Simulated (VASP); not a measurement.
# Mg5ZrN2 (P4/nmm) in VASP: relaxation of cell and atoms with PBE

Aim: the relaxation of cell and atoms of Mg5ZrN2 with PBE.

All numbers are computed with VASP 6.6.1; they aren't measurements. Logs are shortened: lines on timing, memory, paths and dates and some standing lists are left out, and cuts for length are marked.

**1. The cell of the first run**

Symmetry: P4/nmm, No. 129, tetragonal system. The conventional cell has a = 3.215 Å, b = 3.215 Å, c = 26.249 Å, α = 90.00°, β = 90.00°, γ = 90.00°. Mg (site symmetry 4mm) has 1 N at 2.10 Å within 2.8 Å. Mg (site symmetry 4mm) has 5 N at 2.24 to 2.27 Å and 8 Mg at 3.10 to 3.21 Å and 4 Zr at 3.11 Å within 3.3 Å. Mg (site symmetry 4mm) has 18 Mg at 3.16 to 4.55 Å within 4.6 Å. Within 4.2 Å of Mg (site symmetry 4mm) lie 12 Mg at 3.17 to 3.21 Å. Within 4.6 Å of Mg (site symmetry 4mm) lie 18 Mg at 3.11 to 4.55 Å. Within 2.8 Å of Zr (site symmetry 4mm) lie 6 N at 2.13 to 2.38 Å. N (site symmetry 4mm) has 5 Mg at 2.10 to 2.27 Å and 1 Zr at 2.13 Å within 2.8 Å. N (site symmetry 4mm) has 1 Mg at 2.24 Å and 5 Zr at 2.28 to 2.38 Å within 3.0 Å.

**2. Relaxation of cell and atoms, PBE**

File INCAR:

```
SYSTEM = Mg5ZrN2
PREC     = Accurate       ! precision mode
ENCUT    = 600            ! plane-wave cutoff, eV
EDIFF    = 1E-6           ! SCF threshold, eV
ISMEAR   = 0              ! smearing method
SIGMA    = 0.1            ! smearing width, eV
LREAL    = Auto         
LASPH    = .TRUE.         ! aspherical terms in the spheres
NELM     = 80             ! most SCF steps
ALGO     = Normal         ! electronic algorithm
ISIF     = 3              ! what is computed and relaxed
LWAVE    = .FALSE.        ! write WAVECAR
LCHARG   = .FALSE.        ! write CHGCAR
GGA      = PE             ! functional
IBRION   = 2              ! ionic algorithm
NSW      = 100            ! ionic steps
EDIFFG   = -0.01          ! ionic threshold
```

File KPOINTS:

```
Automatic mesh
0
G
  10 10 2
  0 0 0
```

File POSCAR:

```
Mg5ZrN2
1.0
    3.2148262648      0.0000000000      0.0000000000
    0.0000000000      3.2148262648      0.0000000000
    0.0000000000      0.0000000000     26.2494746934
Mg Zr N
10 2 4
Direct
    0.0000000000      0.5000000000      0.7915097632
    0.0000000000      0.5000000000      0.1284705178
    0.5000000000      0.0000000000      0.2084902368
    0.5000000000      0.0000000000      0.8715294822
    0.0000000000      0.5000000000      0.6270402919
    0.5000000000      0.0000000000      0.5420808627
    0.5000000000      0.0000000000      0.3729597081
    0.0000000000      0.5000000000      0.4579191373
    0.0000000000      0.5000000000      0.2893133112
    0.5000000000      0.0000000000      0.7106866888
    0.0000000000      0.5000000000      0.9525941584
    0.5000000000      0.0000000000      0.0474058416
    0.0000000000      0.5000000000      0.8714148938
    0.0000000000      0.5000000000      0.0432178335
    0.5000000000      0.0000000000      0.1285851062
    0.5000000000      0.0000000000      0.9567821665
```

Potentials or basis: VASP PAW PBE potentials, release 64 (Mg, Zr_sv, N).

The run is started by

```bash
> cat potpaw_PBE.64/Mg/POTCAR potpaw_PBE.64/Zr_sv/POTCAR potpaw_PBE.64/N/POTCAR > POTCAR
> mpirun -np 1 vasp_std > vasp.out
```

OUTCAR:

```text
SYSTEM = Mg5ZrN2
   PREC = Accurate
   ENCUT = 600
   EDIFF = 1E-6
   ISMEAR = 0
   LREAL = Auto
   LASPH = .TRUE.
   NELM = 80
   ISIF = 3
   GGA = PE
   IBRION = 2
   NSW = 100
   EDIFFG = -0.01

 ion  position               nearest neighbor table
   1  0.000  0.500  0.792-  13 2.10   4 3.10   4 3.10   4 3.10   4 3.10  10 3.11  10 3.11  10 3.11
                            10 3.11
   2  0.000  0.500  0.128-  14 2.24  15 2.27  15 2.27  15 2.27  15 2.27   3 3.10   3 3.10   3 3.10
                             3 3.10  12 3.11  12 3.11  12 3.11  12 3.11
   3  0.500  0.000  0.208-  15 2.10   2 3.10   2 3.10   2 3.10   2 3.10   9 3.11   9 3.11   9 3.11
                             9 3.11
   4  0.500  0.000  0.872-  16 2.24  13 2.27  13 2.27  13 2.27  13 2.27   1 3.10   1 3.10   1 3.10
                             1 3.10  11 3.11  11 3.11  11 3.11  11 3.11
   5  0.000  0.500  0.627-  10 3.16  10 3.16  10 3.16  10 3.16   6 3.18   6 3.18   6 3.18   6 3.18

   6  0.500  0.000  0.542-   8 3.17   8 3.17   8 3.17   8 3.17   5 3.18   5 3.18   5 3.18   5 3.18

   7  0.500  0.000  0.373-   9 3.16   9 3.16   9 3.16   9 3.16   8 3.18   8 3.18   8 3.18   8 3.18

   8  0.000  0.500  0.458-   6 3.17   6 3.17   6 3.17   6 3.17   7 3.18   7 3.18   7 3.18   7 3.18

   9  0.000  0.500  0.289-   3 3.11   3 3.11   3 3.11   3 3.11   7 3.16   7 3.16   7 3.16   7 3.16

  10  0.500  0.000  0.711-   1 3.11   1 3.11   1 3.11   1 3.11   5 3.16   5 3.16   5 3.16   5 3.16

  11  0.000  0.500  0.953-  13 2.13  16 2.28  16 2.28  16 2.28  16 2.28  14 2.38   4 3.11   4 3.11
                             4 3.11   4 3.11  12 3.37  12 3.37  12 3.37  12 3.37
  12  0.500  0.000  0.047-  15 2.13  14 2.28  14 2.28  14 2.28  14 2.28  16 2.38   2 3.11   2 3.11
                             2 3.11   2 3.11  11 3.37  11 3.37  11 3.37  11 3.37
  13  0.000  0.500  0.871-   1 2.10  11 2.13   4 2.27   4 2.27   4 2.27   4 2.27
  14  0.000  0.500  0.043-   2 2.24  12 2.28  12 2.28  12 2.28  12 2.28  11 2.38
  15  0.500  0.000  0.129-   3 2.10  12 2.13   2 2.27   2 2.27   2 2.27   2 2.27
  16  0.500  0.000  0.957-   4 2.24  11 2.28  11 2.28  11 2.28  11 2.28  12 2.38

  LATTYP: Found a simple tetragonal cell.
 ALAT       =     3.2148262648
 C/A-ratio  =     8.1651300976

  Lattice vectors:

 A1 = (   3.2148262648,   0.0000000000,   0.0000000000)
 A2 = (   0.0000000000,   3.2148262648,   0.0000000000)
 A3 = (   0.0000000000,   0.0000000000,  26.2494746934)

Analysis of symmetry for initial positions (statically):
=====================================================================
 Subroutine PRICEL returns:
 Original cell was already a primitive cell.

 Routine SETGRP: Setting up the symmetry group for a
 simple tetragonal supercell.

 Subroutine GETGRP returns: Found 16 space group operations
 (whereof  8 operations were pure point group operations)
 out of a pool of 16 trial point group operations.

The static configuration has the point symmetry D_2d.
 The point group associated with its full space group is D_4h.

Analysis of symmetry for dynamics (positions and initial velocities):
=====================================================================
 Subroutine PRICEL returns:
 Original cell was already a primitive cell.

 Routine SETGRP: Setting up the symmetry group for a
 simple tetragonal supercell.

 Subroutine GETGRP returns: Found 16 space group operations
 (whereof  8 operations were pure point group operations)
 out of a pool of 16 trial point group operations.

The dynamic configuration has the point symmetry D_2d.
 The point group associated with its full space group is D_4h.

 Subroutine INISYM returns: Found 16 space group operations
 (whereof  8 operations are pure point group operations),
 and found     1 'primitive' translations

----------------------------------------------------------------------------------------

                                     Primitive cell

  volume of cell :     271.2912

  direct lattice vectors                    reciprocal lattice vectors
     3.214826265  0.000000000  0.000000000     0.311058800  0.000000000  0.000000000
     0.000000000  3.214826265  0.000000000     0.000000000  0.311058800  0.000000000
     0.000000000  0.000000000 26.249474693     0.000000000  0.000000000  0.038096000

  length of vectors
     3.214826265  3.214826265 26.249474693     0.311058800  0.311058800  0.038096000

  position of ions in fractional coordinates (direct lattice)
     0.000000000  0.500000000  0.791509763
     0.000000000  0.500000000  0.128470518
     0.500000000  0.000000000  0.208490237
     0.500000000  0.000000000  0.871529482
     0.000000000  0.500000000  0.627040292
     0.500000000  0.000000000  0.542080863
[... 8 lines left out ...]
     0.500000000  0.000000000  0.128585106
     0.500000000  0.000000000  0.956782166

  ion indices of the primitive-cell ions
   primitive index   ion index
                 1           1
                 2           2
                 3           3
                 4           4
                 5           5
                 6           6
[... 8 lines left out ...]
                15          15
                16          16

----------------------------------------------------------------------------------------

 KPOINTS: Automatic mesh

Automatic generation of k-mesh.
 Grid dimensions read from file:
 generate k-points for:   10   10    2

 Generating k-lattice:

  Cartesian coordinates                     Fractional coordinates (reciprocal lattice)
     0.031105880  0.000000000  0.000000000     0.100000000  0.000000000  0.000000000
     0.000000000  0.031105880  0.000000000     0.000000000  0.100000000  0.000000000
     0.000000000  0.000000000  0.019048000     0.000000000  0.000000000  0.500000000

  Length of vectors
     0.031105880  0.031105880  0.019048000

  Shift w.r.t. Gamma in fractional coordinates (k-lattice)
     0.000000000  0.000000000  0.000000000

 Subroutine IBZKPT returns following result:
 ===========================================

 Found     42 irreducible k-points:

 Following reciprocal coordinates:
            Coordinates               Weight
  0.000000  0.000000  0.000000      1.000000
  0.100000  0.000000  0.000000      4.000000
  0.200000  0.000000  0.000000      4.000000
  0.300000  0.000000  0.000000      4.000000
  0.400000  0.000000  0.000000      4.000000
  0.500000  0.000000  0.000000      2.000000
[... 16 lines left out ...]
  0.100000  0.000000  0.500000      4.000000
  0.200000  0.000000  0.500000      4.000000
 [... further k-points ...]
   k-points           NKPTS =     42   k-points in BZ     NKDIM =     42   number of bands    NBANDS=     41
   number of dos      NEDOS =    301   number of ions     NIONS =     16
   total plane-waves  NPLWV = 164640
   dimension x,y,z NGX =    28 NGY =   28 NGZ =  210
   dimension x,y,z NGXF=    56 NGYF=   56 NGZF=  420
   ions per type =              10   2   4
   NGX,Y,Z   is equivalent  to a cutoff of  14.48, 14.48, 13.30 a.u.
   NGXF,Y,Z  is equivalent  to a cutoff of  28.96, 28.96, 26.60 a.u.
 SYSTEM =  Mg5ZrN2
   PREC   = accura    normal or accurate (medium, high low for compatibility)
   ISTART =      0    job   : 0-new  1-cont  2-samecut
   ICHARG =      2    charge: 1-file 2-atom 10-const
   ISPIN  =      1    spin polarized calculation?
   LNONCOLLINEAR =      F non collinear calculations
   LSORBIT =      F    spin-orbit coupling
   LASPH  =      T    aspherical Exc in radial PAW
   ENCUT  =  600.0 eV  44.10 Ry    6.64 a.u.   6.42  6.42 52.43*2*pi/ulx,y,z
   NELM   =     80;   NELMIN=  2; NELMDL= -5     # of ELM steps
   EDIFF  = 0.1E-05   stopping-criterion for ELM
   LREAL  =      T    real-space projection
   EDIFFG = -.1E-01   stopping-criterion for IOM
   NSW    =    100    number of steps for IOM
   IBRION =      2    ionic relax: 0-MD 1-quasi-New 2-CG
   NFREE  =      1    steps in history (QN), initial steepest desc. (CG)
   ISIF   =      3    stress and relaxation
   ISYM   =      2    0-nonsym 1-usesym 2-fastsym
   POTIM  = 0.5000    time-step for ionic-motion
   TEBEG  =    0.0;   TEEND  =   0.0 temperature during run
   PSTRESS=    0.0 pullay stress
   NELECT =      64.0000    total number of electrons
   NUPDOWN=      -1.0000    fix difference up-down
   EMIN   =  10.00;   EMAX   =-10.00  energy-range for DOS
   EFERMI =   0.00;   METHOD = LEGACY
   ISMEAR =     0;   SIGMA  =   0.10  broadening in eV -4-tet -1-fermi 0-gaus
   EFERMI_NEDOS =   21; number of points for ismear=-14 and -15
   IALGO  =     38    algorithm
   IMIX   =      4    mixing-type and parameters
     AMIX     =   0.40;   BMIX     =  1.00
     AMIX_MAG =   1.60;   BMIX_MAG =  1.00
  volume/ion in A,a.u.               =      16.96       114.42
  Fermi-wavevector in a.u.,A,eV,Ry     =   1.011555  1.911562 13.922080  1.023244
  Thomas-Fermi vector in A             =   2.144612
   LORBIT       =      0    0 simple, 1 ext, 2 COOP (PROOUT), +10 PAW based schemes
   GGA     = PE    functional components
   LHFCALC =     F    Hartree Fock is set to
   AEXX    =    0.0000 exact exchange contribution
   IVDW    =     0    specifies the selected vdW correction
   LEPSILON=     F    determine dielectric tensor
   LRPA    =     F    only Hartree local field effects (RPA)
 conjugate gradient relaxation of ions
 non-spin polarized calculation
 Gauss-broadening in eV      SIGMA  =   0.10
  energy-cutoff  :      600.00
  volume of cell :      271.29
 maximum number of plane-waves:      9120
 NGX is ok and might be reduce to    28

--------------------------------------- Ionic step        1  -------------------------------------------

 number of electron      64.0000004 magnetization

 Free energy of the ion-electron system (eV)
  ---------------------------------------------------
  ext. energy  EPLUGINS =         0.00000000
  ---------------------------------------------------
  free energy    TOTEN  =       -75.83129503 eV

  energy without entropy =      -75.80545271  energy(sigma->0) =      -75.81837387

------------------------ aborting loop because EDIFF is reached ----------------------------------------

  FORCE on cell =-STRESS in cart. coord.  units (eV):
  Direction    XX          YY          ZZ          XY          YZ          ZX
  --------------------------------------------------------------------------------------
  -------------------------------------------------------------------------------------
  Total       -0.1423439     -0.1423439      0.9360770      0.0000000      0.0000000     -0.0000000
  in kB       -0.8406470     -0.8406470      5.5282351      0.0000000      0.0000000     -0.0000000
  external PRESSURE =       1.2823137 kB  Pullay stress =       0.0000000 kB
[... 131 lines left out ...]
  FREE ENERGIE OF THE ION-ELECTRON SYSTEM (eV)
  ---------------------------------------------------
  free  energy   TOTEN  =       -75.8385817930 eV

  energy  without entropy=      -75.8131457617  energy(sigma->0) =      -75.82586378

[... ionic steps 4 to 17 ...]

--------------------------------------- Ionic step       18  -------------------------------------------

 number of electron      64.0000003 magnetization

------------------------ aborting loop because EDIFF is reached ----------------------------------------
[... 95 lines left out ...]
--------------------------------------- Ionic step       20  -------------------------------------------

 number of electron      64.0000003 magnetization

 Free energy of the ion-electron system (eV)
  ---------------------------------------------------
  ext. energy  EPLUGINS =         0.00000000
  ---------------------------------------------------
  free energy    TOTEN  =       -75.84096426 eV

  energy without entropy =      -75.81606608  energy(sigma->0) =      -75.82851517

 E-fermi :   4.6626     XC(G=0):  -9.5538

 val. band max:        4.6299735827   @ k =   0.4000   0.1000   0.5000
 cond. band min:       4.6655595135   @ k =   0.5000   0.5000   0.0000
 fundamental gap:      0.0355859308
 Fermi energy:         4.6625518790

 k-point     1 :       0.0000    0.0000    0.0000
  band No.  band energies     occupation
      1     -44.6893      2.00000
      2     -44.6338      2.00000
      3     -23.0562      2.00000
      4     -22.6946      2.00000
      5     -22.5631      2.00000
      6     -22.5631      2.00000
[... 1045 lines left out ...]
     40       7.4170      0.00000
     41       7.9035      0.00000

 [... further k-points ...]

------------------------ aborting loop because EDIFF is reached ----------------------------------------

  FORCE on cell =-STRESS in cart. coord.  units (eV):
  Direction    XX          YY          ZZ          XY          YZ          ZX
  --------------------------------------------------------------------------------------
  -------------------------------------------------------------------------------------
  Total        0.0840361      0.0840361      0.1295297      0.0000000      0.0000000      0.0000000
  in kB        0.4944441      0.4944441      0.7621154      0.0000000      0.0000000      0.0000000
  external PRESSURE =       0.5836678 kB  Pullay stress =       0.0000000 kB
[... 31 lines left out ...]
  FREE ENERGIE OF THE ION-ELECTRON SYSTEM (eV)
  ---------------------------------------------------
  free  energy   TOTEN  =       -75.8409642588 eV

  energy  without entropy=      -75.8160660785  energy(sigma->0) =      -75.82851517

 reached required accuracy - stopping structural energy minimisation
```

It took 78 min on 1 thread of Intel Xeon 6975P-C (Granite Rapids), shared host; peak memory 0.64 GiB.

Results:

| Property | Result |
| --- | --- |
| Free energy | -75.8410 eV |
| Relaxed volume | 17.02 Å³/atom |
| Relaxed cell | a = 3.209 Å, b = 3.209 Å, c = 26.442 Å, α = 90.00°, β = 90.00°, γ = 90.00° |
| Space group after relaxing (to 0.1 Å) | P4/nmm (No. 129) |
| Energy gained by relaxing | 0.6 meV/atom |
| Ionic steps | 20 |
| Pressure after relaxing | 0.1 GPa |
| Largest force after relaxing | 0.009 eV/Å |
| Band gap on the k mesh | zero (bands 32 and 33 overlap by 1.98 eV) |

Forces on the atoms (eV/Å):
```
Mg   0.000  0.000 -0.006
Mg   0.000  0.000  0.001
Mg   0.000  0.000  0.006
Mg   0.000  0.000 -0.001
Mg   0.000  0.000  0.005
Mg   0.000  0.000  0.007
Mg   0.000  0.000 -0.005
Mg   0.000  0.000 -0.007
Mg   0.000  0.000 -0.007
Mg   0.000  0.000  0.007
Zr   0.000  0.000  0.008
Zr   0.000  0.000 -0.008
N    0.000  0.000 -0.009
N    0.000  0.000 -0.002
N    0.000  0.000  0.009
N    0.000  0.000  0.002
```

The path:
```tsv
step	energy change (eV)	largest force (eV/Å)	pressure (GPa)	volume (Å³)
1	0.0000	0.1902	0.13	271.29
2	-0.0066	0.0748	-0.02	271.82
3	-0.0073	0.0457	-0.09	272.05
4	-0.0079	0.0272	0.03	271.71
5	-0.0079	0.0245	0.07	271.59
6	-0.0081	0.0248	0.02	271.82
7	-0.0082	0.0330	-0.07	272.08
8	-0.0082	0.0311	-0.06	272.02
9	-0.0083	0.0284	-0.05	272.03
10	-0.0085	0.0253	-0.04	272.06
11	-0.0087	0.0278	-0.02	272.11
12	-0.0089	0.0227	0.01	272.07
13	-0.0092	0.0180	0.09	271.94
14	-0.0093	0.0209	0.05	272.13
15	-0.0094	0.0299	-0.05	272.44
16	-0.0094	0.0280	-0.03	272.38
17	-0.0095	0.0155	-0.03	272.43
18	-0.0096	0.0227	-0.03	272.53
19	-0.0096	0.0136	0.01	272.43
20	-0.0097	0.0086	0.06	272.31
```

Final structure:
```
Mg Zr N
1.0
     3.20912    0.00000    0.00000
     0.00000    3.20912    0.00000
     0.00000    0.00000   26.44165
Mg Zr N
10 2 4
Direct
  0.00000 0.50000 0.79227
  0.00000 0.50000 0.12780
  0.50000 0.00000 0.20773
  0.50000 0.00000 0.87220
  0.00000 0.50000 0.62755
  0.50000 0.00000 0.54229
  0.50000 0.00000 0.37245
  0.00000 0.50000 0.45771
  0.00000 0.50000 0.28816
  0.50000 0.00000 0.71184
  0.00000 0.50000 0.95244
  0.50000 0.00000 0.04756
  0.00000 0.50000 0.87193
  0.00000 0.50000 0.04240
  0.50000 0.00000 0.12807
  0.50000 0.00000 0.95760
```

The gap in the log of VASP goes by the Fermi energy; the results here count the filled bands.